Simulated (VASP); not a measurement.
# BeH2 (C2/m) in VASP: relaxation of cell and atoms with PBE

Aim: the relaxation of cell and atoms of BeH2 with PBE.

Everything below comes from runs of VASP 6.6.1. Logs are shortened: lines on timing, memory, paths and dates and some standing lists are left out, and cuts for length are marked.

## Step 1: The cell of the first run

It takes space group C2/m (No. 12, monoclinic). The conventional cell has a = 8.410 Å, b = 2.471 Å, c = 6.323 Å, α = 90.00°, β = 112.60°, γ = 90.00°. Within 2.6 Å of Be (site symmetry m) lie 4 Be at 1.95 to 2.47 Å and 7 H at 2.28 to 2.51 Å. Within 3.0 Å of H (site symmetry m) lie 3 Be at 2.28 to 2.81 Å and 10 H at 2.47 to 2.72 Å. Within 3.0 Å of H (site symmetry m) lie 5 Be at 2.28 to 2.51 Å and 8 H at 2.40 to 2.72 Å.

The cell was built from a structure type or drawn by symmetry, and may not be a known phase.

## Step 2: Relaxation of cell and atoms, PBE

File INCAR:

```
SYSTEM = BeH2
PREC     = Accurate       ! precision mode
ENCUT    = 600            ! plane-wave cutoff, eV
EDIFF    = 1E-7           ! SCF threshold, eV
ISMEAR   = 0              ! smearing method
SIGMA    = 0.15           ! smearing width, eV
LREAL    = .FALSE.        ! projectors in reciprocal space
LASPH    = .TRUE.         ! aspherical terms in the spheres
NELM     = 120            ! most SCF steps
ALGO     = Normal         ! electronic algorithm
ISIF     = 3              ! what is computed and relaxed
LWAVE    = .FALSE.        ! write WAVECAR
LCHARG   = .FALSE.        ! write CHGCAR
GGA      = PE             ! functional
IBRION   = 2              ! ionic algorithm
NSW      = 36             ! ionic steps
EDIFFG   = -0.08          ! ionic threshold
GGA_COMPAT= .FALSE.      
NELMIN   = 4
```

File KPOINTS:

```
Automatic mesh
0
G
  5 5 2
  0 0 0
```

File POSCAR:

```
BeH2
1.0
    4.2049780400     -1.2357116100      0.0000000000
    4.2049780400      1.2357116100      0.0000000000
   -2.4297430200      0.0000000000      5.8373521200
Be H
2 4
Direct
    0.8056773400      0.8056773400      0.4313315300
    0.1943226600      0.1943226600      0.5686684700
    0.1650712000      0.1650712000      0.1108774500
    0.4840176300      0.4840176300      0.3027883600
    0.5159823700      0.5159823700      0.6972116400
    0.8349288000      0.8349288000      0.8891225500
```

Potentials or basis: VASP PAW PBE potentials, release 64 (Be, H).

Launch:

```bash
$ cat potpaw_PBE.64/Be/POTCAR potpaw_PBE.64/H/POTCAR > POTCAR
$ mpirun -np 1 vasp_std > vasp.out
```

OUTCAR:

```text
SYSTEM = BeH2
   PREC = Accurate
   ENCUT = 600
   EDIFF = 1E-7
   ISMEAR = 0
   LREAL = .FALSE.
   LASPH = .TRUE.
   NELM = 120
   ISIF = 3
   GGA = PE
   IBRION = 2
   NSW = 36
   EDIFFG = -0.08
   NELMIN = 4

 ion  position               nearest neighbor table
   1  0.806  0.806  0.431-   2 1.95   2 1.95
   2  0.194  0.194  0.569-   1 1.95   1 1.95
   3  0.165  0.165  0.111-
   4  0.484  0.484  0.303-
   5  0.516  0.516  0.697-
   6  0.835  0.835  0.889-

  LATTYP: Found a base centered monoclinic cell.
 ALAT       =     8.4099560800
 B/A-ratio  =     0.2938687428
 C/A-ratio  =     0.7518281828
 COS(beta)  =    -0.3842802052

  Lattice vectors:

 A1 = (   4.2049780400,  -1.2357116100,   0.0000000000)
 A2 = (   4.2049780400,   1.2357116100,   0.0000000000)
 A3 = (  -2.4297430200,   0.0000000000,   5.8373521200)

Analysis of symmetry for initial positions (statically):
=====================================================================
 Subroutine PRICEL returns:
 Original cell was already a primitive cell.

 Routine SETGRP: Setting up the symmetry group for a
 base centered monoclinic supercell.

 Subroutine GETGRP returns: Found  4 space group operations
 (whereof  4 operations were pure point group operations)
 out of a pool of  4 trial point group operations.

The static configuration has the point symmetry C_2h.

Analysis of symmetry for dynamics (positions and initial velocities):
=====================================================================
 Subroutine PRICEL returns:
 Original cell was already a primitive cell.

 Routine SETGRP: Setting up the symmetry group for a
 base centered monoclinic supercell.

 Subroutine GETGRP returns: Found  4 space group operations
 (whereof  4 operations were pure point group operations)
 out of a pool of  4 trial point group operations.

The dynamic configuration has the point symmetry C_2h.

 Subroutine INISYM returns: Found  4 space group operations
 (whereof  4 operations are pure point group operations),
 and found     1 'primitive' translations

----------------------------------------------------------------------------------------

                                     Primitive cell

  volume of cell :      60.6634

  direct lattice vectors                    reciprocal lattice vectors
     4.204978040 -1.235711610  0.000000000     0.118906685 -0.404625154  0.049493791
     4.204978040  1.235711610  0.000000000     0.118906685  0.404625154  0.049493791
    -2.429743020  0.000000000  5.837352120     0.000000000  0.000000000  0.171310550

  length of vectors
     4.382787184  4.382787184  6.322841997     0.424629191  0.424629191  0.171310550

  position of ions in fractional coordinates (direct lattice)
     0.805677340  0.805677340  0.431331530
     0.194322660  0.194322660  0.568668470
     0.165071200  0.165071200  0.110877450
     0.484017630  0.484017630  0.302788360
     0.515982370  0.515982370  0.697211640
     0.834928800  0.834928800  0.889122550

  ion indices of the primitive-cell ions
   primitive index   ion index
                 1           1
                 2           2
                 3           3
                 4           4
                 5           5
                 6           6

----------------------------------------------------------------------------------------

 KPOINTS: Automatic mesh

Automatic generation of k-mesh.
 Grid dimensions read from file:
 generate k-points for:    5    5    2

 Generating k-lattice:

  Cartesian coordinates                     Fractional coordinates (reciprocal lattice)
     0.023781337 -0.080925031  0.009898758     0.200000000 -0.000000000  0.000000000
     0.023781337  0.080925031  0.009898758    -0.000000000  0.200000000  0.000000000
     0.000000000  0.000000000  0.085655275     0.000000000  0.000000000  0.500000000

  Length of vectors
     0.084925838  0.084925838  0.085655275

  Shift w.r.t. Gamma in fractional coordinates (k-lattice)
     0.000000000  0.000000000  0.000000000

 Subroutine IBZKPT returns following result:
 ===========================================

 Found     18 irreducible k-points:

 Following reciprocal coordinates:
            Coordinates               Weight
  0.000000  0.000000  0.000000      1.000000
  0.200000 -0.000000  0.000000      4.000000
  0.400000 -0.000000 -0.000000      4.000000
  0.200000  0.200000  0.000000      2.000000
  0.400000  0.200000 -0.000000      4.000000
 -0.400000  0.200000  0.000000      4.000000
[... 10 lines left out ...]
  0.400000  0.400000  0.500000      2.000000
 -0.400000  0.400000  0.500000      2.000000
   k-points           NKPTS =     18   k-points in BZ     NKDIM =     18   number of bands    NBANDS=      8
   number of dos      NEDOS =    301   number of ions     NIONS =      6
   total plane-waves  NPLWV =  69984
   dimension x,y,z NGX =    36 NGY =   36 NGZ =   54
   dimension x,y,z NGXF=    72 NGYF=   72 NGZF=  108
   ions per type =               2   4
   NGX,Y,Z   is equivalent  to a cutoff of  13.66, 13.66, 14.20 a.u.
   NGXF,Y,Z  is equivalent  to a cutoff of  27.31, 27.31, 28.40 a.u.
 SYSTEM =  BeH2
   PREC   = accura    normal or accurate (medium, high low for compatibility)
   ISTART =      0    job   : 0-new  1-cont  2-samecut
   ICHARG =      2    charge: 1-file 2-atom 10-const
   ISPIN  =      1    spin polarized calculation?
   LNONCOLLINEAR =      F non collinear calculations
   LSORBIT =      F    spin-orbit coupling
   LASPH  =      T    aspherical Exc in radial PAW
   ENCUT  =  600.0 eV  44.10 Ry    6.64 a.u.   8.75  8.75 12.63*2*pi/ulx,y,z
   NELM   =    120;   NELMIN=  4; NELMDL= -5     # of ELM steps
   EDIFF  = 0.1E-06   stopping-criterion for ELM
   LREAL  =      F    real-space projection
   EDIFFG = -.8E-01   stopping-criterion for IOM
   NSW    =     36    number of steps for IOM
   IBRION =      2    ionic relax: 0-MD 1-quasi-New 2-CG
   NFREE  =      1    steps in history (QN), initial steepest desc. (CG)
   ISIF   =      3    stress and relaxation
   ISYM   =      2    0-nonsym 1-usesym 2-fastsym
   POTIM  = 0.5000    time-step for ionic-motion
   TEBEG  =    0.0;   TEEND  =   0.0 temperature during run
   PSTRESS=    0.0 pullay stress
   NELECT =       8.0000    total number of electrons
   NUPDOWN=      -1.0000    fix difference up-down
   EMIN   =  10.00;   EMAX   =-10.00  energy-range for DOS
   EFERMI =   0.00;   METHOD = LEGACY
   ISMEAR =     0;   SIGMA  =   0.15  broadening in eV -4-tet -1-fermi 0-gaus
   EFERMI_NEDOS =   21; number of points for ismear=-14 and -15
   IALGO  =     38    algorithm
   IMIX   =      4    mixing-type and parameters
     AMIX     =   0.40;   BMIX     =  1.00
     AMIX_MAG =   1.60;   BMIX_MAG =  1.00
  volume/ion in A,a.u.               =      10.11        68.23
  Fermi-wavevector in a.u.,A,eV,Ry     =   0.833290  1.574689  9.447496  0.694371
  Thomas-Fermi vector in A             =   1.946489
   LORBIT       =      0    0 simple, 1 ext, 2 COOP (PROOUT), +10 PAW based schemes
   GGA     = PE    functional components
   LHFCALC =     F    Hartree Fock is set to
   AEXX    =    0.0000 exact exchange contribution
   IVDW    =     0    specifies the selected vdW correction
   LEPSILON=     F    determine dielectric tensor
   LRPA    =     F    only Hartree local field effects (RPA)
 conjugate gradient relaxation of ions
 non-spin polarized calculation
 Gauss-broadening in eV      SIGMA  =   0.15
  energy-cutoff  :      600.00
  volume of cell :       60.66
 maximum number of plane-waves:      2041
   NGX = 17   NGY = 17   NGZ = 25

--------------------------------------- Ionic step        1  -------------------------------------------

 number of electron       8.0000000 magnetization

 Free energy of the ion-electron system (eV)
  ---------------------------------------------------
  ext. energy  EPLUGINS =         0.00000000
  ---------------------------------------------------
  free energy    TOTEN  =       -13.29600538 eV

  energy without entropy =      -13.27537269  energy(sigma->0) =      -13.28568903

 E-fermi :  -0.5755     XC(G=0):  -7.9644

 val. band max:       -0.6188687398   @ k =   0.2000  -0.0000   0.5000
 cond. band min:      -0.4905942168   @ k =   0.2000   0.2000   0.5000
 fundamental gap:      0.1282745230
 Fermi energy:        -0.5754938727

 k-point     1 :       0.0000    0.0000    0.0000
  band No.  band energies     occupation
      1      -8.4888      2.00000
      2      -4.8350      2.00000
      3      -3.3982      2.00000
      4      -2.4491      2.00000
      5      -1.0311      1.99998
      6       0.7605      0.00000
      7       3.6612      0.00000
      8       5.4271      0.00000
[... 298 lines left out ...]
  FREE ENERGIE OF THE ION-ELECTRON SYSTEM (eV)
  ---------------------------------------------------
  free  energy   TOTEN  =       -18.3793829800 eV

  energy  without entropy=      -18.3737304170  energy(sigma->0) =      -18.37655670

 E-fermi :   2.3377     XC(G=0):  -9.1870

 val. band max:        2.3327400679   @ k =  -0.2000   0.2000   0.0000
 cond. band min:       2.9200289490   @ k =   0.0000   0.0000   0.5000
 fundamental gap:      0.5872888812
 Fermi energy:         2.3376815638

 k-point     1 :       0.0000    0.0000    0.0000
  band No.  band energies     occupation
      1      -9.2066      2.00000
      2      -4.0124      2.00000
      3      -3.6114      2.00000
      4      -2.0797      2.00000
      5       1.7123      2.00000
      6       7.9956      0.00000
      7       8.3140      0.00000
      8       9.1913      0.00000
[... 177 lines left out ...]
 k-point    18 :      -0.4000    0.4000    0.5000
  band No.  band energies     occupation
      1      -7.2385      2.00000
      2      -4.8348      2.00000
      3      -2.0886      2.00000
      4      -1.9107      2.00000
      5       5.4210      0.00000
      6       5.7272      0.00000
      7      11.0441      0.00000
      8      11.8900      0.00000

[... ionic steps 4 to 21 ...]

--------------------------------------- Ionic step       22  -------------------------------------------

 number of electron       8.0000000 magnetization

------------------------ aborting loop because EDIFF is reached ----------------------------------------

  FORCE on cell =-STRESS in cart. coord.  units (eV):
  Direction    XX          YY          ZZ          XY          YZ          ZX
  --------------------------------------------------------------------------------------
  -------------------------------------------------------------------------------------
  Total       -0.3632435     -0.0946845     -0.0798352      0.0000000      0.0000000      0.0061019
  in kB      -12.3645894     -3.2230048     -2.7175403      0.0000000      0.0000000      0.2077063
  external PRESSURE =      -6.1017115 kB  Pullay stress =       0.0000000 kB
[... 65 lines left out ...]
  energy  without entropy=      -19.3426134720  energy(sigma->0) =      -19.34420456

--------------------------------------- Ionic step       24  -------------------------------------------

 number of electron       8.0000001 magnetization

 Free energy of the ion-electron system (eV)
  ---------------------------------------------------
  ext. energy  EPLUGINS =         0.00000000
  ---------------------------------------------------
  free energy    TOTEN  =       -19.35253042 eV

  energy without entropy =      -19.34987251  energy(sigma->0) =      -19.35120147

 E-fermi :   0.6551     XC(G=0):  -8.0258

 val. band max:        0.5185404366   @ k =  -0.2000   0.2000   0.0000
 cond. band min:       0.7452154540   @ k =   0.0000   0.0000   0.0000
 fundamental gap:      0.2266750174
 Fermi energy:         0.6551287539

 k-point     1 :       0.0000    0.0000    0.0000
  band No.  band energies     occupation
      1      -9.5553      2.00000
      2      -5.3283      2.00000
      3      -4.8632      2.00000
      4      -3.6764      2.00000
      5       0.7452      0.39569
      6       5.6838      0.00000
      7       5.8768      0.00000
      8       6.4497      0.00000
[... 218 lines left out ...]
  FREE ENERGIE OF THE ION-ELECTRON SYSTEM (eV)
  ---------------------------------------------------
  free  energy   TOTEN  =       -19.3525304234 eV

  energy  without entropy=      -19.3498725087  energy(sigma->0) =      -19.35120147

 reached required accuracy - stopping structural energy minimisation
```

Run time: 9.1 min. Hardware: 1 thread of Intel Xeon 8259CL, shared host; peak memory 0.26 GiB.

Results:

- Free energy: -19.3525 eV
- Relaxed volume: 7.88 Å³/atom
- Relaxed cell: a = 4.479 Å, b = 4.479 Å, c = 6.889 Å, α = 130.75°, β = 130.75°, γ = 27.54°
- Space group after relaxing (to 0.1 Å): C2/m (No. 12)
- Energy gained by relaxing: 1009.4 meV/atom
- Ionic steps: 24
- Pressure after relaxing: -0.2 GPa
- Largest force after relaxing: 0.075 eV/Å
- Band gap on the k mesh: 0.23 eV (least direct gap 2.80 eV)

Forces in eV/Å, atoms in the order of the input:
```
Be   0.037  0.000  0.041
Be  -0.037  0.000 -0.041
H   -0.031  0.000 -0.012
H    0.033  0.000  0.068
H   -0.033  0.000 -0.068
H    0.031  0.000  0.012
```

Stress tensor (GPa, compression positive):
```
-1.18  0.00  0.70
 0.00  0.76  0.00
 0.70  0.00 -0.09
```

Step by step:
| step | energy change (eV) | largest force (eV/Å) | pressure (GPa) | volume (Å³) |
| --- | --- | --- | --- | --- |
| 1 | 0.0000 | 3.4456 | -13.61 | 60.66 |
| 2 | -2.0986 | 1.7085 | -17.22 | 53.34 |
| 3 | -5.0834 | 2.3153 | 17.36 | 34.03 |
| 4 | -5.1205 | 1.5884 | 0.05 | 38.01 |
| 5 | -5.1956 | 1.8342 | 6.51 | 36.28 |
| 6 | -5.6148 | 1.4837 | 13.66 | 35.77 |
| 7 | -5.6842 | 0.7749 | 11.25 | 35.93 |
| 8 | -5.9437 | 0.2292 | 1.35 | 39.03 |
| 9 | -5.9454 | 0.1886 | 0.64 | 39.32 |
| 10 | -5.9684 | 0.1460 | 0.26 | 39.85 |
| 11 | -5.9704 | 0.2312 | 0.17 | 40.06 |
| 12 | -5.9813 | 0.1512 | 0.35 | 40.35 |
| 13 | -5.9838 | 0.2122 | 0.52 | 40.57 |
| 14 | -5.9932 | 0.1541 | 0.87 | 40.91 |
| 15 | -6.0095 | 0.1472 | 1.93 | 41.96 |
| 16 | -6.0113 | 0.2243 | 2.43 | 42.45 |
| 17 | -6.0181 | 0.1934 | 2.08 | 42.91 |
| 18 | -6.0336 | 0.0928 | 1.05 | 44.28 |
| 19 | -6.0404 | 0.2309 | -0.83 | 47.09 |
| 20 | -6.0419 | 0.1749 | -0.29 | 46.25 |
| 21 | -6.0454 | 0.0980 | -0.44 | 46.63 |
| 22 | -6.0468 | 0.1140 | -0.61 | 47.07 |
| 23 | -6.0498 | 0.1010 | -0.50 | 47.13 |
| 24 | -6.0565 | 0.0753 | -0.17 | 47.31 |

Final structure:
```
CELL_PARAMETERS angstrom
4.26761 -1.06603 -0.84182
4.26761 1.06603 -0.84182
-3.55498 0.00000 5.90044
ATOMIC_POSITIONS crystal
Be 0.83562 0.83562 0.34379
Be 0.16438 0.16438 0.65621
H 0.20412 0.20412 0.16169
H 0.55331 0.55331 0.40463
H 0.44669 0.44669 0.59537
H 0.79588 0.79588 0.83831
```

Caveat: the k points lie up to 0.62 Å⁻¹ apart in the final cell; the volume moved by over 15 % at a fixed basis, so the end points are rough; an odd mesh through Γ misses points on the zone boundary, where band edges can lie; the relaxation stopped at a loose force limit of 0.08 eV/Å, so its end isn't a converged minimum.
